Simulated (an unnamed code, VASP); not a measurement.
## F in VASP and in the unnamed code

Contents of POSCAR:

```
F
1.0
    2.4704060226     -1.6156446729      0.1165140155
    2.4704060226      1.6156446729      0.1165140155
   -0.2647424438      0.0000000000      6.5292187134
F
4
Direct
    0.5941752474      0.9046440903      0.5964352601
    0.0953559097      0.4058247526      0.9035647399
    0.4058247526      0.0953559097      0.4035647399
    0.9046440903      0.5941752474      0.0964352601
```

Contents of INCAR.step1:

```
PREC = Accurate
ENCUT = 520
EDIFF = 1E-5
ISMEAR = 0
SIGMA = 0.01
LREAL = F
LASPH = T
NELM = 80
ALGO = Normal
ISIF = 2
LWAVE = T
NBANDS = 22
GGA = PE
KPAR = 4
```

INCAR.step2

```
PREC = Accurate
ENCUT = 520
EDIFF = 1E-6
ISMEAR = 0
SIGMA = 0.01
LREAL = F
LASPH = T
NELM = 80
ALGO = Normal
ISIF = 2
LWAVE = F
LCHARG = T
METAGGA = R2SCAN
LHFCALC = T
AEXX = 0.25
LMIXTAU = T
PRECFOCK = Normal
LVHAR = T
NBANDS = 22
ISTART = 1
KPAR = 4
```

File KPOINTS:

```
Automatic mesh
0
Gamma
  6 6 4
```

Input for the unnamed code:

```yaml
crystal:
  lattice:
    - [2.4704060226, -1.6156446729, 0.1165140155]
    - [2.4704060226, 1.6156446729, 0.1165140155]
    - [-0.2647424438, 0.0, 6.5292187134]
  atoms:
    - { symbol: F, position: [0.5941752474, 0.9046440903, 0.5964352601] }
    - { symbol: F, position: [0.0953559097, 0.4058247526, 0.9035647399] }
    - { symbol: F, position: [0.4058247526, 0.0953559097, 0.4035647399] }
    - { symbol: F, position: [0.9046440903, 0.5941752474, 0.0964352601] }
kpoints:
  mp_grid: { grid: [6, 6, 4] }
  band_path:
    path:
      - [0.0, 0.0, 0.0]
      - [0.35669621, -0.35669621, 0.0]
      - [-0.35669621, -0.64330379, 0.0]
      - [-0.5, -0.5, 0.0]
      - [-0.5, -0.5, -0.5]
      - [-0.3561628679, -0.6438371321, -0.5]
      - [0.3561628679, -0.3561628679, -0.5]
      - [0.0, 0.0, -0.5]
      - [0.0, -0.5, -0.5]
      - [0.0, 0.0, -0.005208]
    npoints: 1
hamiltonian:
  xc: r2scan0
scf:
  occupations: { method: fixed }
  n_extra_bands: 5
output:
  forces: true
  stress: true
  eigenvalues: true
  write_density: true
  write_potential: true
  elf: true
  volumetric_format: npy
```

Alike in both runs: task single point; functional r2SCAN0; k mesh 6 × 6 × 4; no spin polarisation.

|  | VASP | unnamed code |
| --- | --- | --- |
| version | VASP 6.6.1 | unnamed code |
| potentials or method | VASP PAW PBE potentials, release 64 (F) | plane waves, PAW |
| plane-wave cutoff (eV) | 520 | 500 |
| occupations | gaussian, width 0.01 eV | fixed |
| valence electrons in the cell | 28 | 28 |

VASP gave:

| Quantity | Value |
| --- | --- |
| gap on the k mesh at the Fermi level (eV) | 7.48 |
| pressure (GPa) | -1.4 |
| traceless stress, the component that is largest in VASP (GPa) | -2.63 |
| rms of the force components (eV/Å) | 0.420 |

Task: Estimate the unnamed code's values.

Result: gap on the k mesh at the Fermi level (eV): 7.55; pressure (GPa): -2.5; traceless stress, the component that is largest in VASP (GPa): -5.01; rms of the force components (eV/Å): 0.761.

VASP's potentials were made for PBE, not for r2SCAN0. Atom by atom the forces differ by 0.342 eV/Å (rms over components). The unnamed code's warnings: stress exchange threshold loose, stress scf threshold loose.

Run times:

- unnamed code: 130 s of wall time on 2 threads of an AMD EPYC 7R43 (Zen 3), started by `dft run input.yaml --threads 2 --pin off --max-ram 2211MiB --backend cpu --events-out ev --progress --plain --runs-dir out`.

Each run was timed once on a shared host, so it is rough. A time includes anything else that the run computed. The unnamed code was a development build. These times show the scale of the cost.
